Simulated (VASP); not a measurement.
# GaSiCN (an interface model) in VASP: further runs, part 2 of 2

VASP 6.6.1.

### 3 Single point, PBEsol

INCAR reads:

```
SYSTEM = GaSiCN
  PREC = Accurate
  ENCUT = 520
  EDIFF = 1E-6
  ISMEAR = 0
  SIGMA = 0.05
  LREAL = .FALSE.
  LASPH = .TRUE.
  NELM = 120
  ALGO = Normal
  ISIF = 2
  LWAVE = .FALSE.
  LCHARG = .FALSE.
  GGA = PS
  NBANDS = 66
  GGA_COMPAT = .FALSE.
```

KPOINTS reads:

```
regular mesh
0
G
  3 4 1
  0 0 0
```

POSCAR reads:

```
GaSiCN
1.0
    0.0000000000      0.0000000000      5.0475700000
    3.0760170000      0.0000000000      0.0000000000
    0.0000000000     10.9791400000      0.0000000000
Si Ga C N
4 4 4 4
Direct
    0.9884010000      0.9841320000      0.1639390000
    0.0057750000      0.5025130000      0.4031880000
    0.5111140000      0.4814670000      0.0778280000
    0.5041700000      0.9982740000      0.3246200000
    0.9991720000      0.0113250000      0.6491290000
    0.0033180000      0.5009600000      0.9085030000
    0.5066250000      0.5037340000      0.5663150000
    0.5138860000      0.9806600000      0.8234290000
    0.3903350000      0.0119840000      0.1641420000
    0.3777080000      0.4750400000      0.4025060000
    0.8746120000      0.4913040000      0.0849650000
    0.8730050000      0.9959950000      0.3288970000
    0.3759870000      0.0004650000      0.6491160000
    0.3627650000      0.4953830000      0.9086750000
    0.8761550000      0.4800570000      0.5656570000
    0.8537200000      0.0260730000      0.8269350000
```

Potentials or basis: VASP PAW PBE potentials, release 64 (Si, Ga_d, C, N).

Run with:

```console
> cat potpaw_PBE.64/Si/POTCAR potpaw_PBE.64/Ga_d/POTCAR potpaw_PBE.64/C/POTCAR potpaw_PBE.64/N/POTCAR > POTCAR
> mpirun -np 1 vasp_std > vasp.out
```

OUTCAR:

```text
SYSTEM = GaSiCN
   PREC = Accurate
   ENCUT = 520
   EDIFF = 1E-6
   ISMEAR = 0
   LREAL = .FALSE.
   LASPH = .TRUE.
   NELM = 120
   ISIF = 2
   GGA = PS

 ion  position               nearest neighbor table
   1  0.988  0.984  0.164-  11 1.84  11 1.87  12 1.90   9 2.03   3 3.01   4 3.01   3 3.01   2 3.02
                             2 3.07   4 3.15
   2  0.006  0.503  0.403-  12 1.85  10 1.88  12 1.88  15 1.90   1 3.02   4 3.07   1 3.07   4 3.08
                             4 3.08   4 3.09
   3  0.511  0.481  0.078-   9 1.83  11 1.84   9 1.98  14 2.00   1 3.01   1 3.01   4 3.09   4 3.14

   4  0.504  0.998  0.325-  10 1.81   9 1.85  12 1.86  10 1.93   1 3.01   2 3.07   2 3.08   2 3.08
                             3 3.09   2 3.09   3 3.14   1 3.15
   5  0.999  0.011  0.649-  15 1.82  13 1.90  15 1.97  16 2.09
   6  0.003  0.501  0.909-  14 1.81  16 1.87  16 2.00  11 2.04
   7  0.507  0.504  0.566-  15 1.87  13 1.90  13 1.91  10 1.91
   8  0.514  0.981  0.823-  16 1.72  14 1.92  14 1.99  13 2.04
   9  0.390  0.012  0.164-   3 1.83   4 1.85   3 1.98   1 2.03
  10  0.378  0.475  0.403-   4 1.81   2 1.88   7 1.91   4 1.93
  11  0.875  0.491  0.085-   3 1.84   1 1.84   1 1.87   6 2.04
  12  0.873  0.996  0.329-   2 1.85   4 1.86   2 1.88   1 1.90
  13  0.376  0.000  0.649-   7 1.90   5 1.90   7 1.91   8 2.04
  14  0.363  0.495  0.909-   6 1.81   8 1.92   8 1.99   3 2.00
  15  0.876  0.480  0.566-   5 1.82   7 1.87   2 1.90   5 1.97
  16  0.854  0.026  0.827-   8 1.72   6 1.87   6 2.00   5 2.09

  LATTYP: Found a simple orthorhombic cell.
 ALAT       =     3.0760170000
 B/A-ratio  =     1.6409434668
 C/A-ratio  =     3.5692715612

  Lattice vectors:

 A1 = (  -3.0760170000,   0.0000000000,   0.0000000000)
 A2 = (   0.0000000000,   0.0000000000,   5.0475700000)
 A3 = (   0.0000000000,  10.9791400000,   0.0000000000)

Analysis of symmetry for initial positions (statically):
=====================================================================
[... 158 lines left out ...]
   LORBIT       =      0    0 simple, 1 ext, 2 COOP (PROOUT), +10 PAW based schemes
   GGA     = PS    functional components
   LHFCALC =     F    Hartree Fock is set to
   AEXX    =    0.0000 exact exchange contribution
   IVDW    =     0    specifies the selected vdW correction
   LEPSILON=     F    determine dielectric tensor
   LRPA    =     F    only Hartree local field effects (RPA)
 non-spin polarized calculation
 Gauss-broadening in eV      SIGMA  =   0.05
  energy-cutoff  :      520.00
  volume of cell :      170.47
 maximum number of plane-waves:      4608
 NGX is ok and might be reduce to    40
   NGX = 19   NGY = 11   NGZ = 41

 number of electron     104.0000014 magnetization

 Free energy of the ion-electron system (eV)
  ---------------------------------------------------
  ext. energy  EPLUGINS =         0.00000000
  ---------------------------------------------------
  free energy    TOTEN  =      -114.27367413 eV

  energy without entropy =     -114.27367413  energy(sigma->0) =     -114.27367413

 E-fermi :   7.5217     XC(G=0): -11.8198

 val. band max:        7.2338954187   @ k =   0.0000   0.0000   0.0000
 cond. band min:       9.9209042021   @ k =   0.0000   0.0000   0.0000
 fundamental gap:      2.6870087834
 Fermi energy:         7.5216930216

 k-point     1 :       0.0000    0.0000    0.0000
  band No.  band energies     occupation
      1      -9.8420      2.00000
      2      -9.4162      2.00000
      3      -8.7203      2.00000
      4      -8.5582      2.00000
      5      -7.7226      2.00000
      6      -7.0384      2.00000
[... 458 lines left out ...]
     63      13.6740      0.00000
     64      13.8123      0.00000
 [bands above 64 left out]

------------------------ aborting loop because EDIFF is reached ----------------------------------------

  FORCE on cell =-STRESS in cart. coord.  units (eV):
  Direction    XX          YY          ZZ          XY          YZ          ZX
  --------------------------------------------------------------------------------------
  -------------------------------------------------------------------------------------
  Total        9.4735612     -5.4597677     15.8423444     -0.1417690      1.1220139      0.2630976
  in kB       89.0398550    -51.3151190    148.8986048     -1.3324551     10.5455542      2.4727943
  external PRESSURE =      62.2077803 kB  Pullay stress =       0.0000000 kB

 VOLUME and BASIS-vectors are now :
 -----------------------------------------------------------------------------
  energy-cutoff  :      520.00
  volume of cell :      170.47
      direct lattice vectors                 reciprocal lattice vectors
     0.000000000  0.000000000  5.047570000     0.000000000  0.000000000  0.198115133
     3.076017000  0.000000000  0.000000000     0.325095733  0.000000000  0.000000000
     0.000000000 10.979140000  0.000000000     0.000000000  0.091081815  0.000000000

 POSITION                                       TOTAL-FORCE (eV/Angst)
 -----------------------------------------------------------------------------------
      3.02721      1.79991      4.98902         0.684890     -0.130217      1.540386
      1.54574      4.42666      0.02915        -0.720931      0.927548      0.063216
      1.48100      0.85448      2.57988         1.473922     -0.195023     -1.423668
      3.07071      3.56405      2.54483        -1.129890      0.068948     -0.514499
      0.03484      7.12688      5.04339        -1.412821      1.599994      0.442743
      1.54096      9.97458      0.01675         0.764380      1.025686     -1.609192
[... 8 lines left out ...]
      1.47666      6.21043      4.42245         1.759191     -1.645031      1.212720
      0.08020      9.07904      4.30921        -0.910653     -1.552379      4.499901
 -----------------------------------------------------------------------------------
    total drift:                               -0.001024      0.000534     -0.000314

  FREE ENERGIE OF THE ION-ELECTRON SYSTEM (eV)
  ---------------------------------------------------
  free  energy   TOTEN  =      -114.2736741313 eV

  energy  without entropy=     -114.2736741313  energy(sigma->0) =     -114.27367413
```

stdout:

```text
POSCAR found type information on POSCAR SiGaC N
 POSCAR found :  4 types and      16 ions
 scaLAPACK will be used
 -----------------------------------------------------------------------------
|                                                                             |
|                                                                             |
|     You enforced a specific xc type in the INCAR file but a different       |
|     I HOPE YOU KNOW WHAT YOU ARE DOING!                                     |
|                                                                             |
 -----------------------------------------------------------------------------

 LDA part: xc-table for (Slater+PW92), standard interpolation
 POSCAR, INCAR and KPOINTS ok, starting setup
 FFT: planning ... GRIDC
 FFT: planning ... GRID_SOFT
 FFT: planning ... GRID
 WAVECAR not read
 entering main loop
```

Wall time 2.1 min (1 thread of Intel Xeon (Emerald Rapids), shared host); peak memory 0.3 GiB.

What came out:

| Quantity | Value |
| --- | --- |
| Free energy | -114.2737 eV |
| Pressure | 6.2 GPa |
| Largest force | 4.846 eV/Å |
| Band gap on the k mesh | 2.69 eV |

Forces on the atoms (eV/Å):
```
Si   0.685 -0.130  1.540
Si  -0.721  0.928  0.063
Si   1.474 -0.195 -1.424
Si  -1.130  0.069 -0.514
Ga  -1.413  1.600  0.443
Ga   0.764  1.026 -1.609
Ga  -0.181  0.221 -1.088
Ga   0.344 -0.712 -4.338
C   -1.581 -1.628 -1.647
C    1.529 -0.965 -0.903
C   -0.388 -0.576  0.106
C    0.242  0.004  0.487
N   -0.056  1.886  0.337
N   -0.417  1.670  2.835
N    1.759 -1.645  1.213
N   -0.911 -1.552  4.500
```

Caveat: the k points lie up to 0.57 Å⁻¹ apart; the PAW data sets were made with another functional, which shifts forces and pressure a little.

### 4 Single point, PBE

INCAR reads:

```
SYSTEM = GaSiCN
ALGO = Normal ; EDIFF = 1E-6
ENCUT = 520 ; GGA = PE
GGA_COMPAT = .False. ; ISIF = 2
ISMEAR = -1 ; LASPH = .True.
LCHARG = .False. ; LREAL = .False.
LWAVE = .False. ; NBANDS = 66
NELM = 120 ; PREC = Accurate
SIGMA = 0.05
```

KPOINTS reads:

```
k-points
0
Gamma
  3 4 1
  0 0 0
```

POSCAR is that of step 3.

Run with:

```console
> cat potpaw_PBE.64/Si/POTCAR potpaw_PBE.64/Ga_d/POTCAR potpaw_PBE.64/C/POTCAR potpaw_PBE.64/N/POTCAR > POTCAR
> mpirun -np 1 vasp_std > vasp.out
```

It took 1.8 min on 1 thread of Intel Xeon (Emerald Rapids), shared host; peak memory 0.3 GiB.

Results (log left out):

```
Free energy            : -106.7025 eV
Pressure               : 11.2 GPa
Largest force          : 4.941 eV/Å
Band gap on the k mesh : 2.74 eV
```

Forces in eV/Å, atoms in the order of the input:
```
Si   0.687 -0.140  1.540
Si  -0.727  0.881  0.083
Si   1.472 -0.134 -1.403
Si  -1.120  0.057 -0.527
Ga  -1.452  1.670  0.444
Ga   0.795  1.104 -1.656
Ga  -0.173  0.174 -1.126
Ga   0.342 -0.743 -4.416
C   -1.585 -1.645 -1.656
C    1.529 -1.106 -0.960
C   -0.384 -0.475  0.063
C    0.234  0.005  0.491
N   -0.056  1.949  0.342
N   -0.434  1.805  2.919
N    1.799 -1.797  1.283
N   -0.926 -1.606  4.580
```

Stress tensor (GPa, compression positive):
```
13.83 -0.14  0.26
-0.14 -0.32  1.07
 0.26  1.07 20.09
```

Levels at points of the mesh, in eV from the valence-band top:
```tsv
k point	band 49	band 50	band 51	band 52	band 53	band 54	band 55	band 56
(0.00, 0.00, 0.00)	-0.68	-0.33	-0.12	0.00	2.74	3.35	4.01	4.30
(0.00, 0.50, 0.00)	-2.62	-2.11	-1.42	-1.18	3.21	3.33	3.58	4.02
```

Caveat: the k points lie up to 0.57 Å⁻¹ apart.

### 5 Single point, PBEsol

INCAR reads:

```
SYSTEM = GaSiCN
PREC     = Accurate       ! precision mode
ENCUT    = 520            ! plane-wave cutoff, eV
EDIFF    = 1E-6           ! SCF threshold, eV
ISMEAR   = -1             ! smearing method
SIGMA    = 0.05           ! smearing width, eV
LREAL    = .False.        ! projectors in reciprocal space
LASPH    = .True.         ! aspherical terms in the spheres
NELM     = 120            ! most SCF steps
ALGO     = Normal         ! electronic algorithm
ISIF     = 2              ! what is computed and relaxed
LWAVE    = .False.        ! write WAVECAR
LCHARG   = .False.        ! write CHGCAR
GGA      = PS             ! functional
NBANDS   = 66             ! bands
GGA_COMPAT= .False.
```

KPOINTS reads:

```
Automatic mesh
0
Gamma
  3 4 1
  0 0 0
```

POSCAR is that of step 4.

Run with:

```console
> cat potpaw_PBE.64/Si/POTCAR potpaw_PBE.64/Ga_d/POTCAR potpaw_PBE.64/C/POTCAR potpaw_PBE.64/N/POTCAR > POTCAR
> mpirun -np 1 vasp_std > vasp.out
```

It took 1.8 min on 1 thread of Intel Xeon (Emerald Rapids), shared host; peak memory 0.3 GiB.

The run converged. Its results:

```yaml
Free_energy: -114.2737 eV
Pressure: 6.2 GPa
Largest_force: 4.846 eV/Å
Band_gap_on_the_k_mesh: 2.69 eV
```

Forces on the atoms (eV/Å):
```
Si   0.685 -0.130  1.540
Si  -0.721  0.928  0.063
Si   1.474 -0.195 -1.424
Si  -1.130  0.069 -0.514
Ga  -1.413  1.600  0.443
Ga   0.764  1.026 -1.609
Ga  -0.181  0.221 -1.088
Ga   0.344 -0.712 -4.338
C   -1.581 -1.628 -1.647
C    1.529 -0.965 -0.903
C   -0.388 -0.576  0.106
C    0.242  0.004  0.487
N   -0.056  1.886  0.337
N   -0.417  1.670  2.835
N    1.759 -1.645  1.213
N   -0.911 -1.552  4.500
```

Stress tensor (GPa, compression positive):
```
 8.90 -0.13  0.25
-0.13 -5.13  1.05
 0.25  1.05 14.89
```

Levels at points of the mesh, in eV from the valence-band top:
| k point | band 49 | band 50 | band 51 | band 52 | band 53 | band 54 | band 55 | band 56 |
| --- | --- | --- | --- | --- | --- | --- | --- | --- |
| (0.00, 0.00, 0.00) | -0.68 | -0.34 | -0.12 | 0.00 | 2.69 | 3.24 | 3.93 | 4.20 |
| (0.00, 0.50, 0.00) | -2.66 | -2.15 | -1.43 | -1.20 | 3.08 | 3.20 | 3.46 | 3.88 |

Caveat: the k points lie up to 0.57 Å⁻¹ apart; the PAW data sets were made with another functional, which shifts forces and pressure a little.

### 6 Overview

```csv
level,smearing,gap on the mesh (eV),pressure (GPa),largest force (eV/Å)
PBEsol,fermi-dirac 0.05 eV,2.69,6.2,4.85
PBEsol,gaussian 0.05 eV,2.69,6.2,4.85
PBE,fermi-dirac 0.05 eV,2.74,11.2,4.94
```

Alike in all rows: task single point; potentials or basis VASP PAW PBE potentials, release 64 (Si, Ga_d, C, N); no spin polarisation; cell as given; k mesh 3 × 4 × 1; cutoff (eV) 520.

Caveats: all runs use coarse meshes; the PAW data sets were made with another functional, which shifts forces and pressure a little (at least some runs).

Total energies depend on the potentials used, so only differences within one code and one set of settings carry meaning.
